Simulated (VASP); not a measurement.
# Zr12NO in VASP: a series of runs

The runs below take Zr12NO through single point, with PBE+D3(BJ).

Everything below comes from runs of VASP 6.6.1. Logs are shortened: lines on timing, memory, paths and dates and some standing lists are left out, and cuts for length are marked.

### Step 1. The cell of the first run

The cell holds a slab with vacuum, 14 atoms: a = 6.460 Å, b = 6.460 Å, c = 17.145 Å, α = 90.00°, β = 90.00°, γ = 60.00°.

### Step 2. Single point, PBE+D3(BJ)

Contents of INCAR:

```
SYSTEM = Zr12NO
ALGO = Normal
EDIFF = 1E-6
ENCUT = 520
GGA = PE
GGA_COMPAT = .FALSE.
ISIF = 2
ISMEAR = 0
IVDW = 12
LASPH = .TRUE.
LCHARG = .TRUE.
LELF = .TRUE.
LREAL = .FALSE.
LVHAR = .TRUE.
LWAVE = .FALSE.
NBANDS = 90
NELM = 120
NELMDL = -8
PREC = Accurate
SIGMA = 0.1
```

Contents of KPOINTS:

```
k-points
0
G
  1 1 1
  0 0 0
```

Contents of POSCAR:

```
Zr12NO
1.0
    6.4600000000      0.0000000000      0.0000000000
    3.2300000000      5.5945240000      0.0000000000
    0.0000000000      0.0000000000     17.1453900000
Zr N O
12 1 1
Direct
    0.0000000000      0.0000000000      0.0583247159
    0.5000000000      0.0000000000      0.0583247159
    0.0000000000      0.5000000000      0.0583247159
    0.5000000000      0.5000000000      0.0583247159
   -0.1705742402      0.1628481708      0.2452964908
    0.3343455837      0.1568998542      0.2444752788
   -0.1678038570      0.6571745871      0.2452132031
    0.3350793519      0.6567920702      0.2454630662
    0.0833982871     -0.1120098868      0.4185553668
    0.5882657063     -0.0977958089      0.4143302077
    0.0789622421      0.4084940917      0.4163339533
    0.5854648120      0.3998257939      0.4175390003
    0.9232800817      0.7172912298      0.4944406047
    0.6861560986      0.8629011154      0.5292942301
```

Potentials or basis: VASP PAW PBE potentials, release 64 (Zr_sv, N, O).

Run with:

```bash
$ cat potpaw_PBE.64/Zr_sv/POTCAR potpaw_PBE.64/N/POTCAR potpaw_PBE.64/O/POTCAR > POTCAR
$ mpirun -np 1 vasp_gam > vasp.out
```

OUTCAR:

```text
SYSTEM = Zr12NO
   EDIFF = 1E-6
   ENCUT = 520
   GGA = PE
   ISIF = 2
   ISMEAR = 0
   IVDW = 12
   LASPH = .TRUE.
   LREAL = .FALSE.
   NELM = 120
   NELMDL = -8
   PREC = Accurate
 IVDW          = 12

 ion  position               nearest neighbor table
   1  0.000  0.000  0.058-   3 3.23   3 3.23   4 3.23   4 3.23   2 3.23   2 3.23   5 3.38   8 3.89

   2  0.500  0.000  0.058-   4 3.23   3 3.23   4 3.23   3 3.23   1 3.23   1 3.23   6 3.36   7 3.88

   3  0.000  0.500  0.058-   1 3.23   1 3.23   2 3.23   2 3.23   4 3.23   4 3.23   7 3.37   6 3.87

   4  0.500  0.500  0.058-   2 3.23   1 3.23   2 3.23   1 3.23   3 3.23   3 3.23   8 3.37   5 3.86

   5  0.829  0.163  0.245-   8 3.19   7 3.20   6 3.22   6 3.24   7 3.26   8 3.27  12 3.34   1 3.38
                             9 3.43   4 3.86
   6  0.334  0.157  0.244-   5 3.22   7 3.22   8 3.23   8 3.23   7 3.24   5 3.24  10 3.34   2 3.36
                            11 3.37   3 3.87
   7  0.832  0.657  0.245-   5 3.20   8 3.21   6 3.22   6 3.24   8 3.25   5 3.26  10 3.30  11 3.34
                             3 3.37   2 3.88
   8  0.335  0.657  0.245-   5 3.19   7 3.21   6 3.23   6 3.23   7 3.25   5 3.27   9 3.35   4 3.37
                            12 3.38   1 3.89
   9  0.083  0.888  0.419-  13 2.26  11 3.11  10 3.15  12 3.20  12 3.26  10 3.31  11 3.35   8 3.35
                             5 3.43
  10  0.588  0.902  0.414-  14 2.05  13 2.33   9 3.15  11 3.18  12 3.21  12 3.25  11 3.28   7 3.30
                             9 3.31   6 3.34
  11  0.079  0.408  0.416-  13 2.19   9 3.11  10 3.18  12 3.22  12 3.24  10 3.28   7 3.34   9 3.35
                             6 3.37
  12  0.585  0.400  0.418-   9 3.20  10 3.21  11 3.22  11 3.24  10 3.25   9 3.26   5 3.34   8 3.38

  13  0.923  0.717  0.494-  14 1.47  11 2.19   9 2.26  10 2.33
  14  0.686  0.863  0.529-  13 1.47  10 2.05

  LATTYP: Found a hexagonal cell.
 ALAT       =     6.4599999061
 C/A-ratio  =     2.6540851779

  Lattice vectors:

 A1 = (  -3.2300000000,  -5.5945240000,   0.0000000000)
 A2 = (   6.4600000000,   0.0000000000,   0.0000000000)
 A3 = (   0.0000000000,   0.0000000000,  17.1453900000)

Analysis of symmetry for initial positions (statically):
=====================================================================
 Subroutine PRICEL returns:
 Original cell was already a primitive cell.

 Routine SETGRP: Setting up the symmetry group for a
 hexagonal supercell.

 Subroutine GETGRP returns: Found  1 space group operations
 (whereof  1 operations were pure point group operations)
 out of a pool of 24 trial point group operations.

The static configuration has the point symmetry C_1 .

Analysis of symmetry for dynamics (positions and initial velocities):
=====================================================================
 Subroutine PRICEL returns:
 Original cell was already a primitive cell.

 Routine SETGRP: Setting up the symmetry group for a
 hexagonal supercell.

 Subroutine GETGRP returns: Found  1 space group operations
 (whereof  1 operations were pure point group operations)
 out of a pool of 24 trial point group operations.

The dynamic configuration has the point symmetry C_1 .

 Subroutine INISYM returns: Found  1 space group operations
 (whereof  1 operations are pure point group operations),
 and found     1 'primitive' translations

----------------------------------------------------------------------------------------

                                     Primitive cell

  volume of cell :     619.6451

  direct lattice vectors                    reciprocal lattice vectors
     6.460000000  0.000000000  0.000000000     0.154798762 -0.089373108  0.000000000
     3.230000000  5.594524000  0.000000000     0.000000000  0.178746217  0.000000000
     0.000000000  0.000000000 17.145390000     0.000000000  0.000000000  0.058324716

  length of vectors
     6.460000000  6.459999906 17.145390000     0.178746214  0.178746217  0.058324716

  position of ions in fractional coordinates (direct lattice)
     0.000000000  0.000000000  0.058324716
     0.500000000  0.000000000  0.058324716
     0.000000000  0.500000000  0.058324716
     0.500000000  0.500000000  0.058324716
     0.829425760  0.162848171  0.245296491
     0.334345584  0.156899854  0.244475279
     0.832196143  0.657174587  0.245213203
     0.335079352  0.656792070  0.245463066
     0.083398287  0.887990113  0.418555367
     0.588265706  0.902204191  0.414330208
     0.078962242  0.408494092  0.416333953
     0.585464812  0.399825794  0.417539000
     0.923280082  0.717291230  0.494440605
     0.686156099  0.862901115  0.529294230

  ion indices of the primitive-cell ions
   primitive index   ion index
                 1           1
                 2           2
                 3           3
                 4           4
                 5           5
                 6           6
                 7           7
                 8           8
                 9           9
                10          10
                11          11
                12          12
                13          13
                14          14

----------------------------------------------------------------------------------------

 KPOINTS: k-points

Automatic generation of k-mesh.
 Grid dimensions read from file:
 generate k-points for:    1    1    1

 Generating k-lattice:

  Cartesian coordinates                     Fractional coordinates (reciprocal lattice)
     0.154798762 -0.089373108  0.000000000     1.000000000  0.000000000  0.000000000
     0.000000000  0.178746217  0.000000000     0.000000000  1.000000000  0.000000000
     0.000000000  0.000000000  0.058324716     0.000000000  0.000000000  1.000000000

  Length of vectors
     0.178746214  0.178746217  0.058324716

  Shift w.r.t. Gamma in fractional coordinates (k-lattice)
     0.000000000  0.000000000  0.000000000

 Subroutine IBZKPT returns following result:
 ===========================================

 Found      1 irreducible k-points:

 Following reciprocal coordinates:
            Coordinates               Weight
  0.000000  0.000000  0.000000      1.000000
   k-points           NKPTS =      1   k-points in BZ     NKDIM =      1   number of bands    NBANDS=     90
   number of dos      NEDOS =    301   number of ions     NIONS =     14
   total plane-waves  NPLWV = 294912
   dimension x,y,z NGX =    48 NGY =   48 NGZ =  128
   dimension x,y,z NGXF=    96 NGYF=   96 NGZF=  256
   ions per type =              12   1   1
   NGX,Y,Z   is equivalent  to a cutoff of  12.35, 12.35, 12.41 a.u.
   NGXF,Y,Z  is equivalent  to a cutoff of  24.71, 24.71, 24.82 a.u.
 SYSTEM =  Zr12NO
   PREC   = accura    normal or accurate (medium, high low for compatibility)
   ISTART =      0    job   : 0-new  1-cont  2-samecut
   ICHARG =      2    charge: 1-file 2-atom 10-const
   ISPIN  =      1    spin polarized calculation?
   LNONCOLLINEAR =      F non collinear calculations
   LSORBIT =      F    spin-orbit coupling
   LASPH  =      T    aspherical Exc in radial PAW
   ENCUT  =  520.0 eV  38.22 Ry    6.18 a.u.  12.01 12.01 31.88*2*pi/ulx,y,z
   NELM   =    120;   NELMIN=  2; NELMDL= -8     # of ELM steps
   EDIFF  = 0.1E-05   stopping-criterion for ELM
   LREAL  =      F    real-space projection
   EDIFFG = 0.1E-04   stopping-criterion for IOM
   NSW    =      0    number of steps for IOM
   IBRION =     -1    ionic relax: 0-MD 1-quasi-New 2-CG
   NFREE  =      0    steps in history (QN), initial steepest desc. (CG)
   ISIF   =      2    stress and relaxation
   ISYM   =      2    0-nonsym 1-usesym 2-fastsym
   POTIM  = 0.5000    time-step for ionic-motion
   TEBEG  =    0.0;   TEEND  =   0.0 temperature during run
   PSTRESS=    0.0 pullay stress
   NELECT =     155.0000    total number of electrons
   NUPDOWN=      -1.0000    fix difference up-down
   EMIN   =  10.00;   EMAX   =-10.00  energy-range for DOS
   EFERMI =   0.00;   METHOD = LEGACY
   ISMEAR =     0;   SIGMA  =   0.10  broadening in eV -4-tet -1-fermi 0-gaus
   EFERMI_NEDOS =   21; number of points for ismear=-14 and -15
   IALGO  =     38    algorithm
   IMIX   =      4    mixing-type and parameters
     AMIX     =   0.40;   BMIX     =  1.00
     AMIX_MAG =   1.60;   BMIX_MAG =  1.00
  volume/ion in A,a.u.               =      44.26       298.68
  Fermi-wavevector in a.u.,A,eV,Ry     =   1.031504  1.949261 14.476615  1.064001
  Thomas-Fermi vector in A             =   2.165656
   LORBIT       =      0    0 simple, 1 ext, 2 COOP (PROOUT), +10 PAW based schemes
   GGA     = PE    functional components
   LHFCALC =     F    Hartree Fock is set to
   AEXX    =    0.0000 exact exchange contribution
   IVDW    =    12    specifies the selected vdW correction
   LEPSILON=     F    determine dielectric tensor
   LRPA    =     F    only Hartree local field effects (RPA)
 non-spin polarized calculation
 Gauss-broadening in eV      SIGMA  =   0.10
  energy-cutoff  :      520.00
  volume of cell :      619.65
 maximum number of plane-waves:      8258
   NGX = 25   NGY = 25   NGZ = 63

 number of electron     155.0000007 magnetization

 Free energy of the ion-electron system (eV)
  ---------------------------------------------------
  ext. energy  EPLUGINS =         0.00000000
  ---------------------------------------------------
  free energy    TOTEN  =      -122.81564029 eV

  energy without entropy =     -122.73862492  energy(sigma->0) =     -122.77713260

 E-fermi :   2.2384     XC(G=0):  -6.6777

 val. band max:        2.2233439241   @ k =   0.0000   0.0000   0.0000
 cond. band min:       2.5406402230   @ k =   0.0000   0.0000   0.0000
 fundamental gap:      0.3172962989
 Fermi energy:         2.2383785762

 k-point     1 :       0.0000    0.0000    0.0000
  band No.  band energies     occupation
      1     -47.3265      2.00000
      2     -47.2562      2.00000
      3     -47.2401      2.00000
      4     -47.2211      2.00000
      5     -47.1371      2.00000
      6     -47.0104      2.00000
[... 81 lines left out ...]
     88       3.2296      0.00000
     89       3.2900      0.00000
 [bands above 89 left out]

------------------------ aborting loop because EDIFF is reached ----------------------------------------

 Edisp (eV)   -4.11138

 E8    (eV) :    -2.1340

  FORCE on cell =-STRESS in cart. coord.  units (eV):
  Direction    XX          YY          ZZ          XY          YZ          ZX
  --------------------------------------------------------------------------------------
  -------------------------------------------------------------------------------------
  Total     -76.98776   -76.81108   -11.77202     2.07870     0.52540     0.04086
  in kB    -199.06241  -198.60557   -30.43818     5.37477     1.35850     0.10564
  external pressure =     -142.70 kB  Pullay stress =        0.00 kB

 VOLUME and BASIS-vectors are now :
 -----------------------------------------------------------------------------
  energy-cutoff  :      520.00
  volume of cell :      619.65
      direct lattice vectors                 reciprocal lattice vectors
     6.460000000  0.000000000  0.000000000     0.154798762 -0.089373108  0.000000000
     3.230000000  5.594524000  0.000000000     0.000000000  0.178746217  0.000000000
     0.000000000  0.000000000 17.145390000     0.000000000  0.000000000  0.058324716

 POSITION                                       TOTAL-FORCE (eV/Angst)
 -----------------------------------------------------------------------------------
      0.00000      0.00000      1.00000         0.099835     -0.285347      0.543730
      3.23000      0.00000      1.00000         0.165494     -0.121458      0.526831
      1.61500      2.79726      1.00000         0.156672     -0.283365      0.488111
      4.84500      2.79726      1.00000         0.192514     -0.206165      0.517181
      5.88409      0.91106      4.20570        -0.134344      0.344152     -0.170067
      2.66666      0.87778      4.19162        -0.245621      0.369726     -0.090665
      7.49866      3.67658      4.20428        -0.203041      0.430295     -0.209517
      4.28605      3.67444      4.20856        -0.203351      0.362943     -0.227069
      3.40696      4.96788      7.17630        -0.198383     -0.145572     -0.329492
      6.71432      5.04740      7.10385        -0.209690     -0.152058     -0.177872
      1.82953      2.28533      7.13821        -0.123839     -0.020388     -0.120223
      5.07354      2.23683      7.15887        -0.164042     -0.155881     -0.356973
      8.28124      4.01290      8.47738         0.291773      0.470274     -0.165631
      7.21974      4.82752      9.07496         0.576024     -0.607157     -0.228344
 -----------------------------------------------------------------------------------
    total drift:                                0.000456     -0.000287     -0.000580

  FREE ENERGIE OF THE ION-ELECTRON SYSTEM (eV)
  ---------------------------------------------------
  free  energy   TOTEN  =      -126.9270205862 eV

  energy  without entropy=     -126.8500052187  energy(sigma->0) =     -126.88851290
```

Wall time 3.3 min (1 thread of Intel Xeon 8481C, shared host); peak memory 0.57 GiB.

What came out:

```yaml
Free_energy: -126.9270 eV
Largest_force: 0.868 eV/Å
Band_gap_on_the_k_mesh: zero (an odd number of electrons rules out a gap without spin polarisation)
Dispersion_energy_per_atom: -0.294 eV
```

Forces on the atoms (eV/Å):
```
Zr   0.100 -0.285  0.544
Zr   0.165 -0.121  0.527
Zr   0.157 -0.283  0.488
Zr   0.193 -0.206  0.517
Zr  -0.134  0.344 -0.170
Zr  -0.246  0.370 -0.091
Zr  -0.203  0.430 -0.210
Zr  -0.203  0.363 -0.227
Zr  -0.198 -0.146 -0.329
Zr  -0.210 -0.152 -0.178
Zr  -0.124 -0.020 -0.120
Zr  -0.164 -0.156 -0.357
N    0.292  0.470 -0.166
O    0.576 -0.607 -0.228
```

Caveat: the k points lie up to 1.12 Å⁻¹ apart, too coarse for converged energies and pressures of a metal; there is no dipole correction, which matters where the two faces differ.

### Step 3. Single point, PBE+D3(BJ)

Contents of INCAR:

```
SYSTEM = Zr12NO
PREC = Accurate
ENCUT = 520
EDIFF = 1E-6
ISMEAR = 0
SIGMA = 0.1
LREAL = .False.
LASPH = .True.
NELM = 120
ALGO = Normal
ISIF = 2
LWAVE = .False.
LCHARG = .False.
GGA = PE
IVDW = 12
NBANDS = 90
GGA_COMPAT = .False.
NELMDL = -8
```

Contents of KPOINTS:

```
Automatic mesh
0
Gamma
  1 1 1
  0 0 0
```

Contents of POSCAR:

```
Zr12NO
1.0
    6.4600000000      0.0000000000      0.0000000000
    3.2300000000      5.5945240000      0.0000000000
    0.0000000000      0.0000000000     17.1453900000
Zr N O
12 1 1
Direct
    0.0000000000      0.0000000000      0.0583247159
    0.5000000000      0.0000000000      0.0583247159
    0.0000000000      0.5000000000      0.0583247159
    0.5000000000      0.5000000000      0.0583247159
    0.1712956906      0.1977278138      0.2336345222
    0.6729599584      0.1922333339      0.2339015910
    0.1714677791      0.6902771353      0.2335207890
    0.6754153758      0.6909958738      0.2338037222
    0.0526668659      0.0418764849      0.3997560277
    0.5218506610      0.0475373776      0.4012031806
    0.0454146341      0.5313976667      0.3974386701
    0.5441234832      0.5223329098      0.3944234573
    0.4365392253      0.7606648930      0.4775246291
    0.3367764322      0.9823536372      0.5049438362
```

Potentials or basis: VASP PAW PBE potentials, release 64 (Zr_sv, N, O).

Run with:

```bash
$ cat potpaw_PBE.64/Zr_sv/POTCAR potpaw_PBE.64/N/POTCAR potpaw_PBE.64/O/POTCAR > POTCAR
$ mpirun -np 1 vasp_gam > vasp.out
```

Run time: 4.7 min. Hardware: 1 thread of Intel Xeon (Emerald Rapids), shared host; peak memory 0.57 GiB.

It converged, with:

| Quantity | Value |
| --- | --- |
| Free energy | -126.9270 eV |
| Largest force | 1.163 eV/Å |
| Band gap on the k mesh | zero (an odd number of electrons rules out a gap without spin polarisation) |
| Dispersion energy per atom | -0.302 eV |

Forces in eV/Å, atoms in the order of the input:
```
Zr   0.053 -0.069  0.091
Zr  -0.080 -0.061  0.098
Zr  -0.005 -0.098  0.204
Zr  -0.010 -0.094  0.338
Zr  -0.116  0.103 -0.230
Zr   0.019  0.175 -0.300
Zr  -0.034  0.071 -0.272
Zr  -0.022  0.091 -0.319
Zr   0.110 -0.070  0.357
Zr   0.121 -0.435 -0.090
Zr  -0.030 -0.117  0.150
Zr   0.168 -0.728 -0.127
N    0.069  0.210 -0.402
O   -0.240  1.022  0.501
```

Levels at points of the mesh, in eV from the Fermi level:
| k point | band 74 | band 75 | band 76 | band 77 | band 78 | band 79 | band 80 | band 81 |
| --- | --- | --- | --- | --- | --- | --- | --- | --- |
| (0.00, 0.00, 0.00) | -0.55 | -0.37 | -0.26 | -0.10 | 0.03 | 0.05 | 0.48 | 0.55 |

Caveat: the k points lie up to 1.12 Å⁻¹ apart, too coarse for converged energies and pressures of a metal; there is no dipole correction, which matters where the two faces differ.

The gap in the log of VASP goes by the Fermi energy; the results here count the filled bands.